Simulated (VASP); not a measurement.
# Mg3F8 (a cell with a defect) in VASP: single point with PBE

Aim: the single point of Mg3F8 (a cell with a defect) with PBE.

Everything below comes from runs of VASP 6.6.1. Logs are shortened: lines on timing, memory, paths and dates and some standing lists are left out, and cuts for length are marked.

## 1. The cell of the first run

The cell holds a defect, 11 atoms: a = 4.675 Å, b = 4.675 Å, c = 6.102 Å, α = 90.00°, β = 90.00°, γ = 90.00°.

## 2. Single point, PBE

INCAR

```
SYSTEM = Mg3F8
ALGO = Normal
EDIFF = 1E-6
ENCUT = 520
GGA = PE
GGA_COMPAT = .FALSE.
ISIF = 2
ISMEAR = -1
LASPH = .TRUE.
LCHARG = .FALSE.
LREAL = .FALSE.
LWAVE = .FALSE.
NBANDS = 42
NELM = 120
PREC = Accurate
SIGMA = 0.05
```

KPOINTS

```
k-points
0
G
  3 3 2
  0 0 0
```

POSCAR

```
Mg3F8
1.0
    4.6754390000      0.0000000000      0.0000000000
    0.0000000000      4.6754390000      0.0000000000
    0.0000000000      0.0000000000      6.1024620000
Mg F
3 8
Direct
    0.0094720517      0.0224778892      0.0037622520
   -0.0161811543     -0.0186525800      0.5030461476
    0.5162501318      0.5367089593      0.7890952865
    0.2577441391      0.3527726487     -0.0148821902
    0.2463640313      0.8889094692      0.2552802459
    0.8062836452      0.6462490474      0.0067458019
    0.7507778414      0.1079590601      0.2514308160
    0.1828008022      0.3623715335      0.5251405089
    0.2389700732      0.8560015434      0.7508676007
    0.7606269700      0.6228223703      0.5348744490
    0.7411229192      0.1302217824      0.7608402969
```

Potentials or basis: VASP PAW PBE potentials, release 64 (Mg, F).

The run is started by

```
$ cat potpaw_PBE.64/Mg/POTCAR potpaw_PBE.64/F/POTCAR > POTCAR
$ mpirun -np 1 vasp_std > vasp.out
```

OUTCAR:

```text
SYSTEM = Mg3F8
   EDIFF = 1E-6
   ENCUT = 520
   GGA = PE
   ISIF = 2
   ISMEAR = -1
   LASPH = .TRUE.
   LREAL = .FALSE.
   NELM = 120
   PREC = Accurate

 ion  position               nearest neighbor table
   1  0.009  0.022  0.004-   4 1.94   7 1.98   5 1.99   6 2.00  11 2.01   9 2.03   2 3.06   2 3.06
                             3 3.49   3 3.53   3 3.58   3 3.62
   2  0.984  0.981  0.503-   7 1.97  10 1.98   5 1.99   9 2.01   8 2.01  11 2.06   1 3.06   1 3.06
                             3 3.49
   3  0.516  0.537  0.789-   4 1.91   6 1.97  10 1.97   9 1.99  11 2.18   8 2.39   2 3.49   1 3.49
                             1 3.53   1 3.58   1 3.62
   4  0.258  0.353  0.985-   3 1.91   1 1.94
   5  0.246  0.889  0.255-   1 1.99   2 1.99
   6  0.806  0.646  0.007-   3 1.97   1 2.00
   7  0.751  0.108  0.251-   2 1.97   1 1.98
   8  0.183  0.362  0.525-   2 2.01   3 2.39
   9  0.239  0.856  0.751-   3 1.99   2 2.01   1 2.03
  10  0.761  0.623  0.535-   3 1.97   2 1.98
  11  0.741  0.130  0.761-   1 2.01   2 2.06   3 2.18

  LATTYP: Found a simple tetragonal cell.
 ALAT       =     4.6754390000
 C/A-ratio  =     1.3052169005

  Lattice vectors:

 A1 = (   4.6754390000,   0.0000000000,   0.0000000000)
 A2 = (   0.0000000000,   4.6754390000,   0.0000000000)
 A3 = (   0.0000000000,   0.0000000000,   6.1024620000)

Analysis of symmetry for initial positions (statically):
=====================================================================
 Subroutine PRICEL returns:
 Original cell was already a primitive cell.

 Routine SETGRP: Setting up the symmetry group for a
 simple tetragonal supercell.

 Subroutine GETGRP returns: Found  1 space group operations
 (whereof  1 operations were pure point group operations)
 out of a pool of 16 trial point group operations.

The static configuration has the point symmetry C_1 .

Analysis of symmetry for dynamics (positions and initial velocities):
=====================================================================
 Subroutine PRICEL returns:
 Original cell was already a primitive cell.

 Routine SETGRP: Setting up the symmetry group for a
 simple tetragonal supercell.

 Subroutine GETGRP returns: Found  1 space group operations
 (whereof  1 operations were pure point group operations)
 out of a pool of 16 trial point group operations.

The dynamic configuration has the point symmetry C_1 .

 Subroutine INISYM returns: Found  1 space group operations
 (whereof  1 operations are pure point group operations),
 and found     1 'primitive' translations

----------------------------------------------------------------------------------------

                                     Primitive cell

  volume of cell :     133.3982

  direct lattice vectors                    reciprocal lattice vectors
     4.675439000  0.000000000  0.000000000     0.213883659  0.000000000  0.000000000
     0.000000000  4.675439000  0.000000000     0.000000000  0.213883659  0.000000000
     0.000000000  0.000000000  6.102462000     0.000000000  0.000000000  0.163868288

  length of vectors
     4.675439000  4.675439000  6.102462000     0.213883659  0.213883659  0.163868288

  position of ions in fractional coordinates (direct lattice)
     0.009472052  0.022477889  0.003762252
     0.983818846  0.981347420  0.503046148
     0.516250132  0.536708959  0.789095287
     0.257744139  0.352772649  0.985117810
     0.246364031  0.888909469  0.255280246
     0.806283645  0.646249047  0.006745802
     0.750777841  0.107959060  0.251430816
     0.182800802  0.362371534  0.525140509
     0.238970073  0.856001543  0.750867601
     0.760626970  0.622822370  0.534874449
     0.741122919  0.130221782  0.760840297

  ion indices of the primitive-cell ions
   primitive index   ion index
                 1           1
                 2           2
                 3           3
                 4           4
                 5           5
                 6           6
                 7           7
                 8           8
                 9           9
                10          10
                11          11

----------------------------------------------------------------------------------------

 KPOINTS: k-points

Automatic generation of k-mesh.
 Grid dimensions read from file:
 generate k-points for:    3    3    2

 Generating k-lattice:

  Cartesian coordinates                     Fractional coordinates (reciprocal lattice)
     0.071294553  0.000000000  0.000000000     0.333333333  0.000000000  0.000000000
     0.000000000  0.071294553  0.000000000     0.000000000  0.333333333  0.000000000
     0.000000000  0.000000000  0.081934144     0.000000000  0.000000000  0.500000000

  Length of vectors
     0.071294553  0.071294553  0.081934144

  Shift w.r.t. Gamma in fractional coordinates (k-lattice)
     0.000000000  0.000000000  0.000000000

 Subroutine IBZKPT returns following result:
 ===========================================

 Found     10 irreducible k-points:

 Following reciprocal coordinates:
            Coordinates               Weight
  0.000000  0.000000  0.000000      1.000000
  0.333333  0.000000  0.000000      2.000000
  0.000000  0.333333  0.000000      2.000000
  0.333333  0.333333  0.000000      2.000000
 -0.333333  0.333333  0.000000      2.000000
  0.000000  0.000000  0.500000      1.000000
  0.333333  0.000000  0.500000      2.000000
  0.000000  0.333333  0.500000      2.000000
  0.333333  0.333333  0.500000      2.000000
 -0.333333  0.333333  0.500000      2.000000
   k-points           NKPTS =     10   k-points in BZ     NKDIM =     10   number of bands    NBANDS=     42
   number of dos      NEDOS =    301   number of ions     NIONS =     11
   total plane-waves  NPLWV =  62208
   dimension x,y,z NGX =    36 NGY =   36 NGZ =   48
   dimension x,y,z NGXF=    72 NGYF=   72 NGZF=   96
   ions per type =               3   8
   NGX,Y,Z   is equivalent  to a cutoff of  12.80, 12.80, 13.08 a.u.
   NGXF,Y,Z  is equivalent  to a cutoff of  25.60, 25.60, 26.15 a.u.
 SYSTEM =  Mg3F8
   PREC   = accura    normal or accurate (medium, high low for compatibility)
   ISTART =      0    job   : 0-new  1-cont  2-samecut
   ICHARG =      2    charge: 1-file 2-atom 10-const
   ISPIN  =      1    spin polarized calculation?
   LNONCOLLINEAR =      F non collinear calculations
   LSORBIT =      F    spin-orbit coupling
   LASPH  =      T    aspherical Exc in radial PAW
   ENCUT  =  520.0 eV  38.22 Ry    6.18 a.u.   8.69  8.69 11.35*2*pi/ulx,y,z
   NELM   =    120;   NELMIN=  2; NELMDL= -5     # of ELM steps
   EDIFF  = 0.1E-05   stopping-criterion for ELM
   LREAL  =      F    real-space projection
   EDIFFG = 0.1E-04   stopping-criterion for IOM
   NSW    =      0    number of steps for IOM
   IBRION =     -1    ionic relax: 0-MD 1-quasi-New 2-CG
   NFREE  =      0    steps in history (QN), initial steepest desc. (CG)
   ISIF   =      2    stress and relaxation
   ISYM   =      2    0-nonsym 1-usesym 2-fastsym
   POTIM  = 0.5000    time-step for ionic-motion
   TEBEG  =    0.0;   TEEND  =   0.0 temperature during run
   PSTRESS=    0.0 pullay stress
   NELECT =      62.0000    total number of electrons
   NUPDOWN=      -1.0000    fix difference up-down
   EMIN   =  10.00;   EMAX   =-10.00  energy-range for DOS
   EFERMI =   0.00;   METHOD = LEGACY
   ISMEAR =    -1;   SIGMA  =   0.05  broadening in eV -4-tet -1-fermi 0-gaus
   EFERMI_NEDOS =   21; number of points for ismear=-14 and -15
   IALGO  =     38    algorithm
   IMIX   =      4    mixing-type and parameters
     AMIX     =   0.40;   BMIX     =  1.00
     AMIX_MAG =   1.60;   BMIX_MAG =  1.00
  volume/ion in A,a.u.               =      12.13        81.84
  Fermi-wavevector in a.u.,A,eV,Ry     =   1.268106  2.396372 21.879419  1.608092
  Thomas-Fermi vector in A             =   2.401218
   LORBIT       =      0    0 simple, 1 ext, 2 COOP (PROOUT), +10 PAW based schemes
   GGA     = PE    functional components
   LHFCALC =     F    Hartree Fock is set to
   AEXX    =    0.0000 exact exchange contribution
   IVDW    =     0    specifies the selected vdW correction
   LEPSILON=     F    determine dielectric tensor
   LRPA    =     F    only Hartree local field effects (RPA)
 non-spin polarized calculation
  energy-cutoff  :      520.00
  volume of cell :      133.40
 maximum number of plane-waves:      3615
   NGX = 17   NGY = 17   NGZ = 23

 number of electron      61.9999996 magnetization

 Free energy of the ion-electron system (eV)
  ---------------------------------------------------
  ext. energy  EPLUGINS =         0.00000000
  ---------------------------------------------------
  free energy    TOTEN  =       -48.29349687 eV

  energy without entropy =      -48.13235723  energy(sigma->0) =      -48.21292705

 E-fermi :  -2.7248     XC(G=0):  -9.1488

 val. band max:       -2.7354985395   @ k =   0.0000   0.0000   0.0000
 cond. band min:      -2.7241250375   @ k =  -0.3333   0.3333   0.5000
 fundamental gap:      0.0113735020
 Fermi energy:        -2.7248460293

 k-point     1 :       0.0000    0.0000    0.0000
  band No.  band energies     occupation
      1     -23.2573      2.00000
      2     -22.7191      2.00000
      3     -22.6571      2.00000
      4     -22.5318      2.00000
      5     -22.4070      2.00000
      6     -22.3169      2.00000
[... 34 lines left out ...]
     41      12.9475      0.00000
     42      13.1766      0.00000

 k-point     2 :       0.3333    0.0000    0.0000
  band No.  band energies     occupation
      1     -23.1280      2.00000
      2     -22.7776      2.00000
      3     -22.5995      2.00000
      4     -22.5318      2.00000
      5     -22.4129      2.00000
      6     -22.3580      2.00000
[... 349 lines left out ...]
     41      13.0469      0.00000
     42      13.5316      0.00000

 k-point    10 :      -0.3333    0.3333    0.5000
  band No.  band energies     occupation
      1     -22.9726      2.00000
      2     -22.7371      2.00000
      3     -22.6551      2.00000
      4     -22.5722      2.00000
      5     -22.4866      2.00000
      6     -22.3318      2.00000
[... 34 lines left out ...]
     41      13.0552      0.00000
     42      13.4892      0.00000

------------------------ aborting loop because EDIFF is reached ----------------------------------------

  FORCE on cell =-STRESS in cart. coord.  units (eV):
  Direction    XX          YY          ZZ          XY          YZ          ZX
  --------------------------------------------------------------------------------------
  -------------------------------------------------------------------------------------
  Total        0.3056929      0.8625009      1.7763280      1.0956114     -0.7539253     -0.6402557
  in kB        3.6715216     10.3590585     21.3345684     13.1588289     -9.0550115     -7.6897839
  external PRESSURE =      11.7883828 kB  Pullay stress =       0.0000000 kB

 VOLUME and BASIS-vectors are now :
 -----------------------------------------------------------------------------
  energy-cutoff  :      520.00
  volume of cell :      133.40
      direct lattice vectors                 reciprocal lattice vectors
     4.675439000  0.000000000  0.000000000     0.213883659  0.000000000  0.000000000
     0.000000000  4.675439000  0.000000000     0.000000000  0.213883659  0.000000000
     0.000000000  0.000000000  6.102462000     0.000000000  0.000000000  0.163868288

 POSITION                                       TOTAL-FORCE (eV/Angst)
 -----------------------------------------------------------------------------------
      0.04429      0.10509      0.02296        -0.015415     -0.145767      0.021176
      4.59979      4.58823      3.06982         0.031223      0.101995      0.091818
      2.41370      2.50935      4.81542         0.012150     -0.491918     -0.479861
      1.20507      1.64937      6.01164        -0.147291     -0.001356      0.132402
      1.15186      4.15604      1.55784        -0.069069      0.021654      0.129406
      3.76973      3.02150      0.04117        -0.173901      0.075216     -0.152502
      3.51022      0.50476      1.53435         0.034071      0.025496      0.034726
      0.85467      1.69425      3.20465         0.251038     -0.043070      0.149956
      1.11729      4.00218      4.58214         0.054888     -0.038886      0.072401
      3.55626      2.91197      3.26405        -0.051309      0.193065     -0.000074
      3.46508      0.60884      4.64300         0.073614      0.303570      0.000552
 -----------------------------------------------------------------------------------
    total drift:                                0.000599     -0.000390     -0.001287

  FREE ENERGIE OF THE ION-ELECTRON SYSTEM (eV)
  ---------------------------------------------------
  free  energy   TOTEN  =       -48.2934968718 eV

  energy  without entropy=      -48.1323572323  energy(sigma->0) =      -48.21292705
```

It took 69 s on 1 thread of Intel Xeon 8481C, shared host; peak memory 0.25 GiB.

Results:

```
Free energy            : -48.2935 eV
Pressure               : 1.2 GPa
Largest force          : 0.687 eV/Å
Band gap on the k mesh : zero (bands 31 and 32 overlap by 0.02 eV)
```

Forces on the atoms (eV/Å):
```
Mg  -0.015 -0.146  0.021
Mg   0.031  0.102  0.092
Mg   0.012 -0.492 -0.480
F   -0.147 -0.001  0.132
F   -0.069  0.022  0.129
F   -0.174  0.075 -0.153
F    0.034  0.025  0.035
F    0.251 -0.043  0.150
F    0.055 -0.039  0.072
F   -0.051  0.193  0.000
F    0.074  0.304  0.001
```

Stress tensor (GPa, compression positive):
```
 0.37  1.32 -0.77
 1.32  1.04 -0.91
-0.77 -0.91  2.13
```

Levels at points of the mesh, in eV from the Fermi level:
| k point | band 28 | band 29 | band 30 | band 31 | band 32 | band 33 | band 34 | band 35 |
| --- | --- | --- | --- | --- | --- | --- | --- | --- |
| (0.00, 0.00, 0.00) | -0.23 | -0.17 | -0.07 | -0.01 | 0.12 | 7.71 | 12.16 | 12.52 |
| (0.00, 0.00, 0.50) | -0.38 | -0.12 | -0.06 | -0.02 | 0.05 | 8.86 | 9.73 | 13.55 |

Caveat: the k points lie up to 0.51 Å⁻¹ apart.
